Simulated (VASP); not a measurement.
Ru, 9 atoms in the cell. The cell holds a slab with vacuum, 9 atoms: a = 4.631 Å, b = 4.631 Å, c = 21.226 Å, α = 90.00°, β = 90.00°, γ = 120.00°. 

| Quantity | Value |
| --- | --- |
| Program | VASP 6.6.1 |
| Task | relaxation of the atoms |
| Functional | LDA |
| Potentials or basis | VASP PAW LDA potentials, release 64 (Ru_pv) |
| Cutoff | 520 eV |
| k mesh | 6 × 6 × 1 |
| Occupations | gaussian, width 0.1 eV |
| Spin | no spin polarisation |
| Dipole correction | yes |
| Atoms held fixed (from 0) | [0, 1, 2] |
| Further INCAR settings | ALGO = Normal; EDIFF = 1e-06; IBRION = 2; EDIFFG = -0.03; NSW = 90 |

Potentials or basis: VASP PAW LDA potentials, release 64 (Ru_pv).

Launch:

```bash
$ cat potpaw_LDA.64/Ru_pv/POTCAR > POTCAR
$ mpirun -np 2 vasp_std > vasp.out
```

Hardware: 2 MPI ranks on AMD EPYC 7R43 64-Core Processor (Zen 3), with other jobs on the host.

Q: Estimate the wall time of this run.

A: It took 18 min on 2 MPI ranks on AMD EPYC 7R43 64-Core Processor (Zen 3), with other jobs on the host, peak memory 0.46 GiB a rank. Counts: scf iterations 66, k points 7, ion steps 5.
